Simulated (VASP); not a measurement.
# MgO (P6_3/mmc) in VASP: notebook

The runs below take MgO through single point, with PBE.

Everything below comes from runs of VASP 6.6.1. Logs are shortened: lines on timing, memory, paths and dates and some standing lists are left out, and cuts for length are marked.

### 1 The cell of the first run

Symmetry: P6_3/mmc, No. 194, hexagonal system. Conventional cell: a = 3.389 Å, b = 3.389 Å, c = 4.186 Å, α = 90.00°, β = 90.00°, γ = 120.00°. Within 2.6 Å of Mg (site symmetry -6m2) lie 5 O at 1.96 to 2.09 Å. Within 2.6 Å of O (site symmetry -6m2) lie 5 Mg at 1.96 to 2.09 Å.

### 2 Single point, PBE

File INCAR:

```
SYSTEM = MgO
ALGO = Normal
EDIFF = 1E-6
ENCUT = 600
GGA = PE
GGA_COMPAT = .FALSE.
ISIF = 2
ISMEAR = 0
LASPH = .TRUE.
LCHARG = .TRUE.
LELF = .TRUE.
LREAL = .FALSE.
LVHAR = .TRUE.
LWAVE = .FALSE.
NBANDS = 16
NELM = 120
PREC = Accurate
SIGMA = 0.05
```

File KPOINTS:

```
k-points
0
G
  9 9 6
  0 0 0
```

File POSCAR:

```
MgO
1.0
    3.3889000000      0.0000000000      0.0000000000
   -1.6944500000      2.9348734909      0.0000000000
    0.0000000000      0.0000000000      4.1857000000
Mg O
2 2
Direct
    0.6666666667      0.3333333333      0.7500000000
    0.3333333333      0.6666666667      0.2500000000
    0.6666666667      0.3333333333      0.2500000000
    0.3333333333      0.6666666667      0.7500000000
```

Potentials or basis: VASP PAW PBE potentials, release 64 (Mg, O).

The run is started by

```bash
$ cat potpaw_PBE.64/Mg/POTCAR potpaw_PBE.64/O/POTCAR > POTCAR
$ mpirun -np 1 vasp_std > vasp.out
```

OUTCAR:

```text
SYSTEM = MgO
   EDIFF = 1E-6
   ENCUT = 600
   GGA = PE
   ISIF = 2
   ISMEAR = 0
   LASPH = .TRUE.
   LREAL = .FALSE.
   NELM = 120
   PREC = Accurate

 ion  position               nearest neighbor table
   1  0.667  0.333  0.750-   4 1.96   4 1.96   4 1.96   3 2.09   3 2.09   2 2.87   2 2.87   2 2.87
                             2 2.87   2 2.87   2 2.87
   2  0.333  0.667  0.250-   3 1.96   3 1.96   3 1.96   4 2.09   4 2.09   1 2.87   1 2.87   1 2.87
                             1 2.87   1 2.87   1 2.87
   3  0.667  0.333  0.250-   2 1.96   2 1.96   2 1.96   1 2.09   1 2.09
   4  0.333  0.667  0.750-   1 1.96   1 1.96   1 1.96   2 2.09   2 2.09

  LATTYP: Found a hexagonal cell.
 ALAT       =     3.3889000000
 C/A-ratio  =     1.2351205406

  Lattice vectors:

 A1 = (   3.3889000000,   0.0000000000,   0.0000000000)
 A2 = (  -1.6944500000,   2.9348734909,   0.0000000000)
 A3 = (   0.0000000000,   0.0000000000,   4.1857000000)

Analysis of symmetry for initial positions (statically):
=====================================================================
 Subroutine PRICEL returns:
 Original cell was already a primitive cell.

 Routine SETGRP: Setting up the symmetry group for a
 hexagonal supercell.

 Subroutine GETGRP returns: Found 24 space group operations
 (whereof 12 operations were pure point group operations)
 out of a pool of 24 trial point group operations.

The static configuration has the point symmetry D_3d.
 The point group associated with its full space group is D_6h.

Analysis of symmetry for dynamics (positions and initial velocities):
=====================================================================
 Subroutine PRICEL returns:
 Original cell was already a primitive cell.

 Routine SETGRP: Setting up the symmetry group for a
 hexagonal supercell.

 Subroutine GETGRP returns: Found 24 space group operations
 (whereof 12 operations were pure point group operations)
 out of a pool of 24 trial point group operations.

The dynamic configuration has the point symmetry D_3d.
 The point group associated with its full space group is D_6h.

 Subroutine INISYM returns: Found 24 space group operations
 (whereof 12 operations are pure point group operations),
 and found     1 'primitive' translations

----------------------------------------------------------------------------------------

                                     Primitive cell

  volume of cell :      41.6309

[... 90 lines left out ...]
   ENCUT  =  600.0 eV  44.10 Ry    6.64 a.u.   6.77  6.77  8.36*2*pi/ulx,y,z
   NELM   =    120;   NELMIN=  2; NELMDL= -5     # of ELM steps
   EDIFF  = 0.1E-05   stopping-criterion for ELM
   LREAL  =      F    real-space projection
   EDIFFG = 0.1E-04   stopping-criterion for IOM
   NSW    =      0    number of steps for IOM
   IBRION =     -1    ionic relax: 0-MD 1-quasi-New 2-CG
   NFREE  =      0    steps in history (QN), initial steepest desc. (CG)
   ISIF   =      2    stress and relaxation
   ISYM   =      2    0-nonsym 1-usesym 2-fastsym
   POTIM  = 0.5000    time-step for ionic-motion
   TEBEG  =    0.0;   TEEND  =   0.0 temperature during run
   PSTRESS=    0.0 pullay stress
   NELECT =      16.0000    total number of electrons
   NUPDOWN=      -1.0000    fix difference up-down
   EMIN   =  10.00;   EMAX   =-10.00  energy-range for DOS
   EFERMI =   0.00;   METHOD = LEGACY
   ISMEAR =     0;   SIGMA  =   0.05  broadening in eV -4-tet -1-fermi 0-gaus
   EFERMI_NEDOS =   21; number of points for ismear=-14 and -15
   IALGO  =     38    algorithm
   IMIX   =      4    mixing-type and parameters
     AMIX     =   0.40;   BMIX     =  1.00
     AMIX_MAG =   1.60;   BMIX_MAG =  1.00
  volume/ion in A,a.u.               =      10.41        70.23
  Fermi-wavevector in a.u.,A,eV,Ry     =   1.190262  2.249270 19.275711  1.416725
  Thomas-Fermi vector in A             =   2.326351
   LORBIT       =      0    0 simple, 1 ext, 2 COOP (PROOUT), +10 PAW based schemes
   GGA     = PE    functional components
   LHFCALC =     F    Hartree Fock is set to
   AEXX    =    0.0000 exact exchange contribution
   IVDW    =     0    specifies the selected vdW correction
   LEPSILON=     F    determine dielectric tensor
   LRPA    =     F    only Hartree local field effects (RPA)
 non-spin polarized calculation
 Gauss-broadening in eV      SIGMA  =   0.05
  energy-cutoff  :      600.00
  volume of cell :       41.63
 maximum number of plane-waves:      1408
 NGX is ok and might be reduce to    28

 number of electron      16.0000005 magnetization

 Free energy of the ion-electron system (eV)
  ---------------------------------------------------
  ext. energy  EPLUGINS =         0.00000000
  ---------------------------------------------------
  free energy    TOTEN  =       -23.53023462 eV

  energy without entropy =      -23.53023462  energy(sigma->0) =      -23.53023462

 E-fermi :   2.7034     XC(G=0): -10.3277

 val. band max:        2.4248518683   @ k =   0.0000   0.0000   0.0000
 cond. band min:       6.1235179304   @ k =   0.0000   0.0000   0.0000
 fundamental gap:      3.6986660621
 Fermi energy:         2.7033809894

 k-point     1 :       0.0000    0.0000    0.0000
  band No.  band energies     occupation
      1     -14.7967      2.00000
      2     -13.3055      2.00000
      3      -1.5218      2.00000
      4       0.5914      2.00000
      5       0.5914      2.00000
      6       1.4765      2.00000
[... 433 lines left out ...]
      3      -1.3067      2.00000
      4      -0.5584      2.00000
      5      -0.5584      2.00000
      6       1.0603      2.00000
[... 8 lines left out ...]
     15      16.6211      0.00000
     16      19.6949      0.00000

 [... further k-points ...]
[... 5 lines left out ...]
  --------------------------------------------------------------------------------------
  -------------------------------------------------------------------------------------
  Total        3.7584248      3.7584248      2.2931572      0.0000000     -0.0000000      0.0000000
  in kB      144.6439283    144.6439283     88.2527354      0.0000000     -0.0000000      0.0000000
  external PRESSURE =     125.8468640 kB  Pullay stress =       0.0000000 kB

 VOLUME and BASIS-vectors are now :
 -----------------------------------------------------------------------------
  energy-cutoff  :      600.00
  volume of cell :       41.63
      direct lattice vectors                 reciprocal lattice vectors
     3.388900000  0.000000000  0.000000000     0.295081000  0.170365095  0.000000000
    -1.694450000  2.934873491  0.000000000     0.000000000  0.340730189  0.000000000
     0.000000000  0.000000000  4.185700000     0.000000000  0.000000000  0.238908665

 POSITION                                       TOTAL-FORCE (eV/Angst)
 -----------------------------------------------------------------------------------
      1.69445      0.97829      3.13927         0.000000      0.000000      0.000000
     -0.00000      1.95658      1.04642        -0.000000     -0.000000      0.000000
      1.69445      0.97829      1.04642         0.000000     -0.000000      0.000000
     -0.00000      1.95658      3.13927        -0.000000      0.000000      0.000000
 -----------------------------------------------------------------------------------
    total drift:                                0.000000     -0.000000      0.000000

  FREE ENERGIE OF THE ION-ELECTRON SYSTEM (eV)
  ---------------------------------------------------
  free  energy   TOTEN  =       -23.5302346227 eV

  energy  without entropy=      -23.5302346227  energy(sigma->0) =      -23.53023462
```

Run time: 33 s. Hardware: 1 thread of Intel Xeon 8259CL, shared host; peak memory 0.19 GiB.

Results:

| Item | Value |
| --- | --- |
| Free energy | -23.5302 eV |
| Pressure | 12.6 GPa |
| Band gap on the k mesh | 3.70 eV |

Stress tensor (GPa, compression positive):
```
14.46  0.00  0.00
 0.00 14.46  0.00
 0.00  0.00  8.83
```

Caveat: the stress differs along the axes, from 9 to 14 GPa.

### 3 Single point, PBE

This run uses another cell than the first one, of 10.54 Å³/atom.

File INCAR:

```
SYSTEM = MgO
PREC = Accurate
ENCUT = 600
EDIFF = 1E-6
ISMEAR = 0
SIGMA = 0.05
LREAL = .False.
LASPH = .True.
NELM = 120
ALGO = Normal
ISIF = 2
LWAVE = .False.
LCHARG = .False.
GGA = PE
NBANDS = 16
GGA_COMPAT = .False.
```

File KPOINTS:

```
regular mesh
0
Gamma
  9 9 6
  0 0 0
```

File POSCAR:

```
MgO
1.0
    3.4329000000      0.0000000000      0.0000000000
   -1.7164500000      2.9729786087      0.0000000000
    0.0000000000      0.0000000000      4.1327000000
Mg O
2 2
Direct
    0.6666666667      0.3333333333      0.7500000000
    0.3333333333      0.6666666667      0.2500000000
    0.6666666667      0.3333333333      0.2500000000
    0.3333333333      0.6666666667      0.7500000000
```

Potentials or basis: VASP PAW PBE potentials, release 64 (Mg, O).

The run is started by

```bash
$ cat potpaw_PBE.64/Mg/POTCAR potpaw_PBE.64/O/POTCAR > POTCAR
$ mpirun -np 1 vasp_std > vasp.out
```

Run time: 32 s. Hardware: 1 thread of Intel Xeon 8259CL, shared host; peak memory 0.19 GiB.

It converged, with:

```yaml
Free_energy: -23.5820 eV
Pressure: 10.3 GPa
Band_gap_on_the_k_mesh: 3.65 eV
```

Stress tensor (GPa, compression positive):
```
10.13  0.00  0.00
 0.00 10.13  0.00
 0.00  0.00 10.53
```

Levels at points of the mesh, in eV from the valence-band top:
```csv
k point,band 5,band 6,band 7,band 8,band 9,band 10,band 11,band 12
"(0.00, 0.00, 0.00)",-1.82,-0.87,-0.87,0.00,3.65,9.82,12.56,12.86
"(0.00, 0.00, 0.50)",-1.37,-1.37,-1.37,-1.37,6.69,6.69,13.22,13.22
```

Caveat: the cell stands under pressure.

### 4 Single point, PBE

This run uses another cell than the first one, of 10.65 Å³/atom.

File INCAR:

```
ALGO = Normal
EDIFF = 1E-6
ENCUT = 600
GGA = PE
GGA_COMPAT = F
ISIF = 2
ISMEAR = 0
LASPH = T
LCHARG = F
LREAL = F
LWAVE = F
NBANDS = 16
NELM = 120
PREC = Accurate
SIGMA = 0.05
```

File KPOINTS:

```
k-points
0
Gamma
  9 9 6
```

File POSCAR:

```
MgO
1.0
    3.3449000000      0.0000000000      0.0000000000
   -1.6724500000      2.8967683731      0.0000000000
    0.0000000000      0.0000000000      4.3976000000
Mg O
2 2
Direct
    0.6666666667      0.3333333333      0.7500000000
    0.3333333333      0.6666666667      0.2500000000
    0.6666666667      0.3333333333      0.2500000000
    0.3333333333      0.6666666667      0.7500000000
```

Potentials or basis: VASP PAW PBE potentials, release 64 (Mg, O).

The run is started by

```bash
$ cat potpaw_PBE.64/Mg/POTCAR potpaw_PBE.64/O/POTCAR > POTCAR
$ mpirun -np 1 vasp_std > vasp.out
```

OUTCAR:

```text
EDIFF = 1E-6
   ENCUT = 600
   GGA = PE
   ISIF = 2
   ISMEAR = 0
   LASPH = T
   LREAL = F
   NELM = 120
   PREC = Accurate

 ion  position               nearest neighbor table
   1  0.667  0.333  0.750-   4 1.93   4 1.93   4 1.93   3 2.20   3 2.20   2 2.93   2 2.93   2 2.93
                             2 2.93   2 2.93   2 2.93
   2  0.333  0.667  0.250-   3 1.93   3 1.93   3 1.93   4 2.20   4 2.20   1 2.93   1 2.93   1 2.93
                             1 2.93   1 2.93   1 2.93
   3  0.667  0.333  0.250-   2 1.93   2 1.93   2 1.93   1 2.20   1 2.20
   4  0.333  0.667  0.750-   1 1.93   1 1.93   1 1.93   2 2.20   2 2.20

  LATTYP: Found a hexagonal cell.
 ALAT       =     3.3449000000
 C/A-ratio  =     1.3147179288

  Lattice vectors:

 A1 = (   3.3449000000,   0.0000000000,   0.0000000000)
 A2 = (  -1.6724500000,   2.8967683731,   0.0000000000)
 A3 = (   0.0000000000,   0.0000000000,   4.3976000000)

Analysis of symmetry for initial positions (statically):
=====================================================================
 Subroutine PRICEL returns:
 Original cell was already a primitive cell.

 Routine SETGRP: Setting up the symmetry group for a
 hexagonal supercell.

 Subroutine GETGRP returns: Found 24 space group operations
 (whereof 12 operations were pure point group operations)
 out of a pool of 24 trial point group operations.

The static configuration has the point symmetry D_3d.
 The point group associated with its full space group is D_6h.

Analysis of symmetry for dynamics (positions and initial velocities):
=====================================================================
 Subroutine PRICEL returns:
 Original cell was already a primitive cell.

 Routine SETGRP: Setting up the symmetry group for a
 hexagonal supercell.

[... 122 lines left out ...]
   EMIN   =  10.00;   EMAX   =-10.00  energy-range for DOS
   EFERMI =   0.00;   METHOD = LEGACY
   ISMEAR =     0;   SIGMA  =   0.05  broadening in eV -4-tet -1-fermi 0-gaus
   EFERMI_NEDOS =   21; number of points for ismear=-14 and -15
   IALGO  =     38    algorithm
   IMIX   =      4    mixing-type and parameters
     AMIX     =   0.40;   BMIX     =  1.00
     AMIX_MAG =   1.60;   BMIX_MAG =  1.00
  volume/ion in A,a.u.               =      10.65        71.89
  Fermi-wavevector in a.u.,A,eV,Ry     =   1.181074  2.231907 18.979269  1.394937
  Thomas-Fermi vector in A             =   2.317355
   LORBIT       =      0    0 simple, 1 ext, 2 COOP (PROOUT), +10 PAW based schemes
   GGA     = PE    functional components
   LHFCALC =     F    Hartree Fock is set to
   AEXX    =    0.0000 exact exchange contribution
   IVDW    =     0    specifies the selected vdW correction
   LEPSILON=     F    determine dielectric tensor
   LRPA    =     F    only Hartree local field effects (RPA)
 non-spin polarized calculation
 Gauss-broadening in eV      SIGMA  =   0.05
  energy-cutoff  :      600.00
  volume of cell :       42.61
 maximum number of plane-waves:      1452
 NGX is ok and might be reduce to    28

 number of electron      15.9999995 magnetization

 Free energy of the ion-electron system (eV)
  ---------------------------------------------------
  ext. energy  EPLUGINS =         0.00000000
  ---------------------------------------------------
  free energy    TOTEN  =       -23.47311366 eV

  energy without entropy =      -23.47311366  energy(sigma->0) =      -23.47311366

 E-fermi :   2.5347     XC(G=0): -10.2302

 val. band max:        2.3262516735   @ k =   0.0000   0.0000   0.0000
 cond. band min:       5.8443986159   @ k =   0.0000   0.0000   0.0000
 fundamental gap:      3.5181469424
 Fermi energy:         2.5346802227

 k-point     1 :       0.0000    0.0000    0.0000
  band No.  band energies     occupation
      1     -14.8324      2.00000
      2     -13.5273      2.00000
      3      -1.6913      2.00000
      4       0.5782      2.00000
      5       0.5782      2.00000
      6       1.2870      2.00000
[... 433 lines left out ...]
      3      -1.3273      2.00000
      4      -0.6302      2.00000
      5      -0.6302      2.00000
      6       0.7194      2.00000
[... 8 lines left out ...]
     15      15.9686      0.00000
     16      19.6085      0.00000

 [... further k-points ...]
[... 5 lines left out ...]
  --------------------------------------------------------------------------------------
  -------------------------------------------------------------------------------------
  Total        4.2802438      4.2802438     -0.2360979      0.0000000     -0.0000000      0.0000000
  in kB      160.9409112    160.9409112     -8.8774866      0.0000000     -0.0000000      0.0000000
  external PRESSURE =     104.3347786 kB  Pullay stress =       0.0000000 kB

 VOLUME and BASIS-vectors are now :
 -----------------------------------------------------------------------------
  energy-cutoff  :      600.00
  volume of cell :       42.61
      direct lattice vectors                 reciprocal lattice vectors
     3.344900000  0.000000000  0.000000000     0.298962600  0.172606137  0.000000000
    -1.672450000  2.896768373  0.000000000     0.000000000  0.345212275  0.000000000
     0.000000000  0.000000000  4.397600000     0.000000000  0.000000000  0.227396762

 POSITION                                       TOTAL-FORCE (eV/Angst)
 -----------------------------------------------------------------------------------
      1.67245      0.96559      3.29820        -0.000000      0.000000      0.000000
     -0.00000      1.93118      1.09940         0.000000     -0.000000      0.000000
      1.67245      0.96559      1.09940        -0.000000      0.000000     -0.000000
     -0.00000      1.93118      3.29820         0.000000     -0.000000     -0.000000
 -----------------------------------------------------------------------------------
    total drift:                               -0.000000      0.000000     -0.000000

  FREE ENERGIE OF THE ION-ELECTRON SYSTEM (eV)
  ---------------------------------------------------
  free  energy   TOTEN  =       -23.4731136634 eV

  energy  without entropy=      -23.4731136634  energy(sigma->0) =      -23.47311366
```

stdout:

```text
POSCAR found type information on POSCAR MgO
 POSCAR found :  2 types and       4 ions
 scaLAPACK will be used
 LDA part: xc-table for (Slater+PW92), standard interpolation
 POSCAR, INCAR and KPOINTS ok, starting setup
 FFT: planning ... GRIDC
 FFT: planning ... GRID_SOFT
 FFT: planning ... GRID
 WAVECAR not read
 entering main loop
```

It took 33 s on 1 thread of Intel Xeon 8259CL, shared host; peak memory 0.19 GiB.

What came out:

```yaml
Free_energy: -23.4731 eV
Pressure: 10.4 GPa
Band_gap_on_the_k_mesh: 3.52 eV
```

Levels at points of the mesh, in eV from the valence-band top:
```tsv
k point	band 6	band 7	band 8	band 9	band 10	band 11
(0.00, 0.00, 0.00)	-1.04	-1.04	0.00	3.52	9.45	11.63
(0.00, 0.00, 0.50)	-1.41	-1.41	-1.41	6.50	6.50	13.74
```

Caveat: the stress differs along the axes, from -1 to 16 GPa.

### 5 Single point, PBE

This run uses another cell than the first one, of 10.68 Å³/atom.

File INCAR:

```
  PREC = Accurate
  ENCUT = 600
  EDIFF = 1E-6
  ISMEAR = 0
  SIGMA = 0.05
  LREAL = False
  LASPH = True
  NELM = 120
  ALGO = Normal
  ISIF = 2
  LWAVE = False
  LCHARG = False
  GGA = PE
  NBANDS = 16
  GGA_COMPAT = False
```

File KPOINTS:

```
regular mesh
0
Gamma
  9 9 6
```

File POSCAR:

```
MgO
1.0
    3.4329000000      0.0000000000      0.0000000000
   -1.7164500000      2.9729786087      0.0000000000
    0.0000000000      0.0000000000      4.1857000000
Mg O
2 2
Direct
    0.6666666667      0.3333333333      0.7500000000
    0.3333333333      0.6666666667      0.2500000000
    0.6666666667      0.3333333333      0.2500000000
    0.3333333333      0.6666666667      0.7500000000
```

The run is started by

```bash
$ cat potpaw_PBE.64/Mg/POTCAR potpaw_PBE.64/O/POTCAR > POTCAR
$ mpirun -np 1 vasp_std > vasp.out
```

Run time: 28 s. Hardware: 1 thread of Intel Xeon 8259CL, shared host; peak memory 0.19 GiB.

The run converged. Its results:

```yaml
Free_energy: -23.6120 eV
Pressure: 8.2 GPa
Band_gap_on_the_k_mesh: 3.57 eV
```

Stress tensor (GPa, compression positive):
```
9.01 0.00 0.00
0.00 9.01 0.00
0.00 0.00 6.57
```

Levels at points of the mesh, in eV from the valence-band top:
| k point | band 5 | band 6 | band 7 | band 8 | band 9 | band 10 | band 11 | band 12 |
| --- | --- | --- | --- | --- | --- | --- | --- | --- |
| (0.00, 0.00, 0.00) | -1.79 | -0.88 | -0.88 | 0.00 | 3.57 | 9.65 | 12.32 | 12.84 |
| (0.00, 0.00, 0.50) | -1.36 | -1.36 | -1.36 | -1.36 | 6.60 | 6.60 | 13.20 | 13.20 |

Caveat: the cell stands under pressure.

### 6 The runs side by side

```csv
cell,gap on the mesh (eV),pressure (GPa)
"a = 3.389, b = 3.389, c = 4.186 Å, angles 90.0, 90.0, 120.0°, 4 atoms",3.70,12.6
"a = 3.433, b = 3.433, c = 4.133 Å, angles 90.0, 90.0, 120.0°, 4 atoms",3.65,10.3
"a = 3.345, b = 3.345, c = 4.398 Å, angles 90.0, 90.0, 120.0°, 4 atoms",3.52,10.4
"a = 3.433, b = 3.433, c = 4.186 Å, angles 90.0, 90.0, 120.0°, 4 atoms",3.57,8.2
```

Alike in all rows: task single point; level PBE; potentials or basis VASP PAW PBE potentials, release 64 (Mg, O); no spin polarisation; k mesh 9 × 9 × 6; cutoff (eV) 600; smearing gaussian 0.05 eV.

Caveats: the cell stands under pressure (at least some runs); the stress differs along the axes, from 9 to 14 GPa (at least some runs); the stress differs along the axes, from -1 to 16 GPa (at least some runs).

Absolute energies hang on the potentials; compare differences alone.
